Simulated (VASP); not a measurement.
A run of VASP 6.6.1 is set up as follows.

Contents of INCAR:

```
SYSTEM = Ga
ALGO = Normal
EDIFF = 1E-6
ENCUT = 500
GGA = PE
GGA_COMPAT = .False.
ISIF = 2
ISMEAR = 0
LASPH = .True.
LCHARG = .False.
LORBIT = 11
LORBMOM = .True.
LREAL = .False.
LSORBIT = .True.
LWAVE = .False.
MAGMOM = 0 0 0
NBANDS = 24
NELM = 200
PREC = Accurate
SIGMA = 0.05
```

File KPOINTS:

```
k-points
0
Gamma
  18 18 18
  0 0 0
```

Contents of POSCAR:

```
Ga
1.0
    0.0000000000      2.1191494538      2.1191494538
    2.1191494538      0.0000000000      2.1191494538
    2.1191494538      2.1191494538      0.0000000000
Ga
1
Direct
    0.0000000000      0.0000000000      0.0000000000
```

Potentials or basis: VASP PAW PBE potentials, release 64 (Ga_d).

Command:

```sh
$ cat potpaw_PBE.64/Ga_d/POTCAR > POTCAR
$ mpirun -np 1 vasp_ncl > vasp.out
```

(1) Predict the pressure.

(2) Predict the net moment.

## Answers

(1) -0.1 GPa.

(2) 0.00 μB per cell.

The PBE single point with spin-orbit coupling behind this took 3.4 min (wall time) on one MPI rank of virtual AMD Turin. The host was shared with other jobs, which can slow a run.
